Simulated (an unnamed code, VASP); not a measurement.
WC in VASP and in the unnamed code

```xyz
2
Lattice="0.0000 2.2270 2.0641 2.2270 0.0000 2.0641 2.2270 2.2270 0.0000" Properties=species:S:1:pos:R:3 pbc="T T T"
W     0.0000    0.0000    0.0000
C     2.2270    2.2270    2.0641
```

Change from the starting cell: strain +0.025 along x and y, -0.050 along z, atoms carried along.

Alike in both runs: task single point; functional PBEsol; k mesh 24 × 24 × 24; occupations gaussian, width 0.15 eV; no spin polarisation.

|  | VASP | unnamed code |
| --- | --- | --- |
| version | VASP 6.6.1 | unnamed code |
| potentials or method | VASP PAW PBE potentials, release 64 (W_sv, C) | scalar-relativistic, plane waves, PAW |
| plane-wave cutoff (eV) | 520 | 420 |
| valence electrons in the cell | 18 | 18 |

|  | VASP | unnamed code | unnamed code less VASP |
| --- | --- | --- | --- |
| gap on the k mesh at the Fermi level (eV) | none | none | - |
| pressure (GPa) | 6.9 | 5.7 | -1.16 |
| traceless stress, the component that is largest in VASP (GPa) | 37.13 | 36.90 | -0.229 |

VASP's potentials were made for PBE, not for PBEsol. A gap of «none» marks a metal or a gap that the smearing closes. The functional is the same, so the differences come from potentials, cutoffs and numerics.

Spin-orbit coupling is off throughout.

Cost of the runs:

- unnamed code: 8.9 s of wall time on 2 threads of an Arm Neoverse V2, started by `dft run input.yaml --threads 2 --pin off --max-ram 5120MiB --backend cpu --events-out ev --progress --plain --runs-dir out`.

Each run was timed once on a host shared with other jobs, which can slow it. A time includes anything else that the run computed. The unnamed code was a development build. These times show the scale of the cost.
